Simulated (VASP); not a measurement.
A run of VASP 6.6.1 is set up as follows.

The input INCAR:

```
SYSTEM = TiB
ALGO = Normal
EDIFF = 1E-7
EDIFFG = -0.04
ENCUT = 500
GGA = PE
GGA_COMPAT = .FALSE.
IBRION = 2
ISIF = 3
ISMEAR = 0
LASPH = .TRUE.
LCHARG = .FALSE.
LREAL = .FALSE.
LWAVE = .FALSE.
NELM = 120
NELMIN = 4
NSW = 90
PREC = Accurate
SIGMA = 0.1
```

Contents of KPOINTS:

```
k-points
0
G
  6 6 6
  0 0 0
```

File POSCAR:

```
TiB
1.0
    2.5337655500      0.0000000000      0.0000000000
   -1.2668827800      2.1943053400      0.0000000000
    0.0000000000      0.0000000000      3.3325918100
Ti B
1 1
Direct
    0.0000000000      0.0000000000      0.5000000000
    0.0000000000      0.0000000000      0.0000000000
```

Potentials or basis: VASP PAW PBE potentials, release 64 (Ti_sv, B).

Run with:

```bash
$ cat potpaw_PBE.64/Ti_sv/POTCAR potpaw_PBE.64/B/POTCAR > POTCAR
$ mpirun -np 1 vasp_std > vasp.out
```

(1) Estimate the relaxed cell.

(2) Predict the relaxed volume.

(3) What does it give for the space group after relaxing (to 0.1 Å)?

(4) Estimate the band gap on the k mesh.

## Answers

(1) a = 2.656 Å, b = 2.656 Å, c = 4.495 Å, α = 90.00°, β = 90.00°, γ = 120.00°.

(2) 13.73 Å³/atom.

(3) P6/mmm (No. 191).

(4) zero (an odd number of electrons rules out a gap without spin polarisation).

Caveat: the k points lie up to 0.46 Å⁻¹ apart in the final cell, too coarse for converged energies and pressures of a metal; the volume moved by over 15 % at a fixed basis, so the end points are rough; an odd number of electrons without spin polarisation forces a metal; a magnetic or distorted state may lie lower.

Time and hardware: the PBE cell relaxation behind this (2 atoms in its input) needed 57 s (wall time) on one MPI rank of Intel Xeon 8481C. The host was shared with other jobs.
